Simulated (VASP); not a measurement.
# CdSe (P1) in VASP: further runs, part 2 of 2

VASP 6.6.1. The steps go on from the part before.

## 4. Single point, PBE (atom 1 (Cd) moved by (-0.225, +0.450) A along x and z)

Contents of INCAR:

```
SYSTEM = CdSe
  PREC = Accurate
  ENCUT = 520
  EDIFF = 1E-6
  ISMEAR = 0
  SIGMA = 0.05
  LREAL = .False.
  LASPH = .True.
  NELM = 100
  ALGO = Normal
  ISIF = 2
  LWAVE = .False.
  LCHARG = .False.
  GGA = PE
  NBANDS = 26
```

Contents of KPOINTS:

```
regular mesh
0
Gamma
  6 6 4
  0 0 0
```

Contents of POSCAR:

```
CdSe
1.0
    4.2984999142      0.0000000000      0.0000000000
   -2.1492499571      3.7226101239      0.0000000000
    0.0000000000      0.0000000000      7.0152000000
Cd Se
2 2
Direct
    0.6143228247      0.3333333333      0.0641464249
    0.3333333333      0.6666666667      0.5000000000
    0.6666666667      0.3333333333      0.3750000000
    0.3333333333      0.6666666667      0.8750000000
```

Potentials or basis: VASP PAW PBE potentials, release 64 (Cd, Se).

On the command line:

```bash
cat potpaw_PBE.64/Cd/POTCAR potpaw_PBE.64/Se/POTCAR > POTCAR
mpirun -np 1 vasp_std > vasp.out
```

OUTCAR:

```text
SYSTEM = CdSe
   PREC = Accurate
   ENCUT = 520
   EDIFF = 1E-6
   ISMEAR = 0
   LREAL = .False.
   LASPH = .True.
   NELM = 100
   ISIF = 2
   GGA = PE

 ion  position               nearest neighbor table
   1  0.614  0.333  0.064-   3 2.19   4 2.65   4 2.82   4 2.99
   2  0.333  0.667  0.500-   4 2.63   3 2.63   3 2.63   3 2.63
   3  0.667  0.333  0.375-   1 2.19   2 2.63   2 2.63   2 2.63
   4  0.333  0.667  0.875-   2 2.63   1 2.65   1 2.82   1 2.99

  LATTYP: Found a hexagonal cell.
 ALAT       =     4.2984999142
 C/A-ratio  =     1.6320111993

  Lattice vectors:

 A1 = (   4.2984999142,   0.0000000000,   0.0000000000)
 A2 = (  -2.1492499571,   3.7226101239,   0.0000000000)
 A3 = (   0.0000000000,   0.0000000000,   7.0152000000)

Analysis of symmetry for initial positions (statically):
=====================================================================
 Subroutine PRICEL returns:
 Original cell was already a primitive cell.

 Routine SETGRP: Setting up the symmetry group for a
 hexagonal supercell.
[... 167 lines left out ...]
  free energy    TOTEN  =        -9.75121468 eV

  energy without entropy =       -9.75121295  energy(sigma->0) =       -9.75121381

 E-fermi :   1.4775     XC(G=0):  -8.8893

 val. band max:        1.3609659134   @ k =   0.0000   0.0000   0.0000
 cond. band min:       1.5939840782   @ k =   0.0000   0.0000   0.0000
 fundamental gap:      0.2330181647
 Fermi energy:         1.4774976700

 k-point     1 :       0.0000    0.0000    0.0000
  band No.  band energies     occupation
      1     -12.5802      2.00000
      2     -10.6615      2.00000
      3      -7.4728      2.00000
      4      -7.3507      2.00000
      5      -7.3194      2.00000
      6      -7.0068      2.00000
[... 685 lines left out ...]
     25       8.2082      0.00000
     26       8.4638      0.00000

 [... further k-points ...]

------------------------ aborting loop because EDIFF is reached ----------------------------------------

  FORCE on cell =-STRESS in cart. coord.  units (eV):
  Direction    XX          YY          ZZ          XY          YZ          ZX
  --------------------------------------------------------------------------------------
  -------------------------------------------------------------------------------------
  Total        1.3815342      1.0447396     12.5881041     -0.2421021     -0.1641919      1.5727459
  in kB       19.7182194     14.9112517    179.6661962     -3.4554506     -2.3434610     22.4473253
  external PRESSURE =      71.4318891 kB  Pullay stress =       0.0000000 kB

 VOLUME and BASIS-vectors are now :
 -----------------------------------------------------------------------------
  energy-cutoff  :      520.00
  volume of cell :      112.25
      direct lattice vectors                 reciprocal lattice vectors
     4.298499914  0.000000000  0.000000000     0.232639297  0.134314361  0.000000000
    -2.149249957  3.722610124  0.000000000     0.000000000  0.268628722  0.000000000
     0.000000000  0.000000000  7.015200000     0.000000000  0.000000000  0.142547611

 POSITION                                       TOTAL-FORCE (eV/Angst)
 -----------------------------------------------------------------------------------
      1.92425      1.24087      0.45000        -0.163218     -0.104608     -6.457130
     -0.00000      2.48174      3.50760         0.048382      0.005328      0.661078
      2.14925      1.24087      2.63070         0.545278     -0.025055      5.251008
     -0.00000      2.48174      6.13830        -0.430441      0.124335      0.545044
 -----------------------------------------------------------------------------------
    total drift:                               -0.000144     -0.000170      0.000195

  FREE ENERGIE OF THE ION-ELECTRON SYSTEM (eV)
  ---------------------------------------------------
  free  energy   TOTEN  =        -9.7512146752 eV

  energy  without entropy=       -9.7512129521  energy(sigma->0) =       -9.75121381
```

OSZICAR:

```text
N       E                     dE             d eps       ncg     rms          rms(c)
DAV:   1     0.242288790845E+03    0.24229E+03   -0.17040E+04  3952   0.125E+03
DAV:   2     0.191936976422E+01   -0.24037E+03   -0.23263E+03  4404   0.309E+02
DAV:   3    -0.106040743930E+02   -0.12523E+02   -0.12457E+02  4674   0.708E+01
DAV:   4    -0.107049647802E+02   -0.10089E+00   -0.10082E+00  4454   0.610E+00
DAV:   5    -0.107055784423E+02   -0.61366E-03   -0.61364E-03  4526   0.454E-01    0.109E+01
DAV:   6    -0.981597249449E+01    0.88961E+00   -0.14745E+00  4788   0.123E+01    0.815E+00
DAV:   7    -0.975989777272E+01    0.56075E-01   -0.76569E-01  4536   0.483E+00    0.268E+00
DAV:   8    -0.975158983564E+01    0.83079E-02   -0.10536E-01  4358   0.317E+00    0.491E-01
DAV:   9    -0.975091668661E+01    0.67315E-03   -0.10409E-02  4864   0.112E+00    0.146E-01
DAV:  10    -0.975107946051E+01   -0.16277E-03   -0.11375E-03  4238   0.277E-01    0.902E-02
DAV:  11    -0.975121113246E+01   -0.13167E-03   -0.30024E-04  4218   0.111E-01    0.300E-02
DAV:  12    -0.975121153308E+01   -0.40061E-06   -0.26195E-05  4834   0.528E-02    0.118E-02
DAV:  13    -0.975121400266E+01   -0.24696E-05   -0.58541E-06  4090   0.158E-02    0.477E-03
DAV:  14    -0.975121467522E+01   -0.67256E-06   -0.73102E-07  3130   0.516E-03
   1 F= -.97512147E+01 E0= -.97512138E+01  d E =-.172314E-05
```

stdout:

```text
POSCAR found type information on POSCAR CdSe
 POSCAR found :  2 types and       4 ions
 scaLAPACK will be used
 LDA part: xc-table for (Slater+PW92), standard interpolation
 POSCAR, INCAR and KPOINTS ok, starting setup
 FFT: planning ... GRIDC
 FFT: planning ... GRID_SOFT
 FFT: planning ... GRID
 WAVECAR not read
 entering main loop
```

Wall time 2.2 min (1 thread of Intel Xeon Platinum 8488C (Sapphire Rapids), shared host); peak memory 0.35 GiB.

What came out:

```yaml
Free_energy: -9.7512 eV
Pressure: 7.1 GPa
Largest_force: 6.460 eV/Å
Band_gap_on_the_k_mesh: 0.23 eV
```

Forces on the atoms (eV/Å):
```
Cd  -0.163 -0.105 -6.457
Cd   0.048  0.005  0.661
Se   0.545 -0.025  5.251
Se  -0.430  0.124  0.545
```

Caveat: the cell differs from its parent crystal (atom 1 (Cd) moved by (-0.225, +0.450) A along x and z); the stress differs along the axes, from 1 to 18 GPa; semilocal functionals underestimate gaps, and a narrow one can read as zero; forces of over 1 eV/Å act on the atoms, so gaps and moduli don't describe the material at rest.

## 5. Overview

```csv
cell,gap on the mesh (eV),pressure (GPa),largest force (eV/Å)
"as given, atomic positions A",0.41,5.6,2.79
"as given, atomic positions B",0.65,3.9,1.34
"as given, atomic positions C",0.23,7.1,6.46
```

Alike in all rows: task single point; level PBE; potentials or basis VASP PAW PBE potentials, release 64 (Cd, Se); no spin polarisation; k mesh 6 × 6 × 4; cutoff (eV) 520; smearing gaussian 0.05 eV.

Caveats: semilocal functionals underestimate gaps, and a narrow one can read as zero; forces of over 1 eV/Å act on the atoms, so gaps and moduli don't describe the material at rest; the stress differs along the axes, from 2 to 8 GPa (at least some runs); the cell stands under pressure (at least some runs); the stress differs along the axes, from 1 to 18 GPa (at least some runs).

Absolute energies hang on the potentials; compare differences alone.
